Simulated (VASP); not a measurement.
# Be (P6_3/mmc) in VASP: electric field gradients with LDA

Aim: the electric field gradients of Be with LDA.

Everything below comes from runs of VASP 6.6.1. Logs are shortened: lines on timing, memory, paths and dates and some standing lists are left out, and cuts for length are marked.

**1. The cell of the first run**

Symmetry: P6_3/mmc, No. 194, hexagonal system. Conventional cell: a = 2.300 Å, b = 2.300 Å, c = 3.601 Å, α = 90.00°, β = 90.00°, γ = 120.00°. Within 3.0 Å of Be (site symmetry -6m2) lie 12 Be at 2.24 to 2.30 Å.

**2. Electric field gradients, LDA**

Input file INCAR:

```
SYSTEM = Be
PREC = Accurate
ENCUT = 520
EDIFF = 1E-8
ISMEAR = -1
SIGMA = 0.05
LREAL = .FALSE.
LASPH = .TRUE.
NELM = 120
ALGO = Normal
ISIF = 2
LWAVE = .FALSE.
LCHARG = .FALSE.
GGA = CA
LEFG = .TRUE.
NBANDS = 9
GGA_COMPAT = .FALSE.
```

Input file KPOINTS:

```
Automatic mesh
0
G
  16 16 9
  0 0 0
```

Input file POSCAR:

```
Be
1.0
    2.2995019849      0.0000000000      0.0000000000
   -1.1497509925      1.9914271350      0.0000000000
    0.0000000000      0.0000000000      3.6009000000
Be
2
Direct
    0.3333333333      0.6666666667      0.2500000000
    0.6666666667      0.3333333333      0.7500000000
```

Potentials or basis: VASP PAW LDA potentials, release 64 (Be).

Launch:

```console
$ cat potpaw_LDA.64/Be/POTCAR > POTCAR
$ mpirun -np 1 vasp_std > vasp.out
```

OUTCAR:

```text
SYSTEM = Be
   PREC = Accurate
   ENCUT = 520
   EDIFF = 1E-8
   ISMEAR = -1
   LREAL = .FALSE.
   LASPH = .TRUE.
   NELM = 120
   ISIF = 2
   GGA = CA

 ion  position               nearest neighbor table
   1  0.333  0.667  0.250-   2 2.24   2 2.24   2 2.24   2 2.24   2 2.24   2 2.24
   2  0.667  0.333  0.750-   1 2.24   1 2.24   1 2.24   1 2.24   1 2.24   1 2.24

  LATTYP: Found a hexagonal cell.
 ALAT       =     2.2995019849
 C/A-ratio  =     1.5659477677

  Lattice vectors:

 A1 = (   2.2995019849,   0.0000000000,   0.0000000000)
 A2 = (  -1.1497509925,   1.9914271350,   0.0000000000)
 A3 = (   0.0000000000,   0.0000000000,   3.6009000000)

Analysis of symmetry for initial positions (statically):
=====================================================================
 Subroutine PRICEL returns:
 Original cell was already a primitive cell.

 Routine SETGRP: Setting up the symmetry group for a
 hexagonal supercell.

 Subroutine GETGRP returns: Found 24 space group operations
 (whereof 12 operations were pure point group operations)
 out of a pool of 24 trial point group operations.

The static configuration has the point symmetry D_3d.
 The point group associated with its full space group is D_6h.

Analysis of symmetry for dynamics (positions and initial velocities):
=====================================================================
 Subroutine PRICEL returns:
 Original cell was already a primitive cell.

 Routine SETGRP: Setting up the symmetry group for a
 hexagonal supercell.

 Subroutine GETGRP returns: Found 24 space group operations
 (whereof 12 operations were pure point group operations)
 out of a pool of 24 trial point group operations.

The dynamic configuration has the point symmetry D_3d.
 The point group associated with its full space group is D_6h.

 Subroutine INISYM returns: Found 24 space group operations
 (whereof 12 operations are pure point group operations),
 and found     1 'primitive' translations

----------------------------------------------------------------------------------------

                                     Primitive cell

  volume of cell :      16.4896

  direct lattice vectors                    reciprocal lattice vectors
[... 132 lines left out ...]

  energy without entropy =       -8.38090790  energy(sigma->0) =       -8.38134219

 E-fermi :   6.4113     XC(G=0): -10.4841

 val. band max:        6.3929611053   @ k =   0.3125   0.1250   0.0000
 cond. band min:       6.4470956227   @ k =   0.2500   0.2500   0.1111
 fundamental gap:      0.0541345175
 Fermi energy:         6.4113339200

 k-point     1 :       0.0000    0.0000    0.0000
  band No.  band energies     occupation
      1      -4.5377      2.00000
      2       2.1994      2.00000
      3       7.6168      0.00000
      4      21.5501      0.00000
      5      21.5501      0.00000
      6      24.3273      0.00000
      7      24.3273      0.00000
      8      26.4095      0.00000
      9      32.9086      0.00000
[... 265 lines left out ...]
 k-point    24 :       0.2500    0.1875    0.0000
  band No.  band energies     occupation
      1      -0.5072      2.00000
      2       7.3538      0.00000
      3       7.4260      0.00000
      4      10.1395      0.00000
      5      13.7943      0.00000
      6      17.8882      0.00000
      7      20.5456      0.00000
      8      21.5872      0.00000
      9      23.1848      0.00000

 [... further k-points ...]

------------------------ aborting loop because EDIFF is reached ----------------------------------------

  FORCE on cell =-STRESS in cart. coord.  units (eV):
  Direction    XX          YY          ZZ          XY          YZ          ZX
  --------------------------------------------------------------------------------------
  -------------------------------------------------------------------------------------
  Total       -0.9935174     -0.9935174     -0.9816037      0.0000000     -0.0000000      0.0000000
  in kB      -96.5332220    -96.5332220    -95.3756484      0.0000000     -0.0000000      0.0000000
  external PRESSURE =     -96.1473641 kB  Pullay stress =       0.0000000 kB

 VOLUME and BASIS-vectors are now :
 -----------------------------------------------------------------------------
  energy-cutoff  :      520.00
  volume of cell :       16.49
      direct lattice vectors                 reciprocal lattice vectors
     2.299501985  0.000000000  0.000000000     0.434876772  0.251076221  0.000000000
    -1.149750993  1.991427135  0.000000000     0.000000000  0.502152443  0.000000000
     0.000000000  0.000000000  3.600900000     0.000000000  0.000000000  0.277708351

 POSITION                                       TOTAL-FORCE (eV/Angst)
 -----------------------------------------------------------------------------------
     -0.00000      1.32762      0.90023        -0.000000      0.000000      0.000000
      1.14975      0.66381      2.70068         0.000000     -0.000000      0.000000
 -----------------------------------------------------------------------------------
    total drift:                                0.000000     -0.000000      0.000000

  FREE ENERGIE OF THE ION-ELECTRON SYSTEM (eV)
  ---------------------------------------------------
  free  energy   TOTEN  =        -8.3817764848 eV

  energy  without entropy=       -8.3809079022  energy(sigma->0) =       -8.38134219

 Electric field gradients (V/A^2)
---------------------------------------------------------------------
 ion       V_xx      V_yy      V_zz      V_xy      V_xz      V_yz
---------------------------------------------------------------------
   1       0.349     0.349    -0.697    -0.000    -0.000     0.000
   2       0.349     0.349    -0.697    -0.000     0.000    -0.000
---------------------------------------------------------------------

 Electric field gradients after diagonalization (V/A^2)
 (convention: |V_zz| > |V_xx| > |V_yy|)
----------------------------------------------------------------------
 ion       V_xx      V_yy      V_zz     asymmetry (V_yy - V_xx)/ V_zz
----------------------------------------------------------------------
   1       0.349     0.349    -0.697       0.000
   2       0.349     0.349    -0.697       0.000
----------------------------------------------------------------------

           NMR quadrupolar parameters

 Cq : quadrupolar parameter    Cq=e*Q*V_zz/h
 eta: asymmetry parameters     (V_yy - V_xx)/ V_zz
 Q  : nuclear electric quadrupole moment in mb (millibarn)
----------------------------------------------------------------------
 ion       Cq(MHz)       eta       Q (mb)
----------------------------------------------------------------------
   1      -0.002       0.000       1.000
   2      -0.002       0.000       1.000
----------------------------------------------------------------------
```

OSZICAR:

```text
N       E                     dE             d eps       ncg     rms          rms(c)
DAV:   1    -0.419267492532E+01   -0.41927E+01   -0.18058E+03  2748   0.367E+02
DAV:   2    -0.837461572952E+01   -0.41819E+01   -0.40258E+01  4010   0.447E+01
DAV:   3    -0.842426937530E+01   -0.49654E-01   -0.49466E-01  3055   0.342E+00
DAV:   4    -0.842433684865E+01   -0.67473E-04   -0.67471E-04  3201   0.104E-01
DAV:   5    -0.842433685658E+01   -0.79265E-08   -0.87236E-08  2936   0.158E-03    0.118E+00
DAV:   6    -0.839547811455E+01    0.28859E-01   -0.19348E-03  2973   0.263E-01    0.710E-01
DAV:   7    -0.838178411064E+01    0.13694E-01   -0.33923E-03  3174   0.338E-01    0.167E-02
DAV:   8    -0.838177728920E+01    0.68214E-05   -0.11723E-05  2941   0.263E-02    0.482E-03
DAV:   9    -0.838177649234E+01    0.79686E-06   -0.42155E-07  3189   0.496E-03    0.444E-04
DAV:  10    -0.838177648484E+01    0.74971E-08   -0.14229E-09  2433   0.299E-04
   1 F= -.83817765E+01 E0= -.83813422E+01  d E =-.868583E-03
```

Wall time 13 s (1 thread of Intel Xeon 8481C, shared host); peak memory 0.13 GiB.

Results:

| Quantity | Value |
| --- | --- |
| Free energy | -8.3818 eV |
| Pressure | -9.6 GPa |
| Band gap on the k mesh | zero (bands 2 and 3 overlap by 1.57 eV) |
| Largest electric field gradient by atom | Be -0.7 V/Å² |

Stress tensor (GPa, compression positive):
```
-9.65  0.00  0.00
 0.00 -9.65  0.00
 0.00  0.00 -9.54
```

Electric field gradients, principal values (V/Å²):
```tsv
atom	least	middle	greatest (by size)
1 Be	0.349	0.349	-0.697
2 Be	0.349	0.349	-0.697
```

Caveat: the cell stands under tension; without QUAD_EFG the Cq values of the log hold for a quadrupole moment of 1 mb, not for the nuclei.

The gap in the log of VASP goes by the Fermi energy; the results here count the filled bands.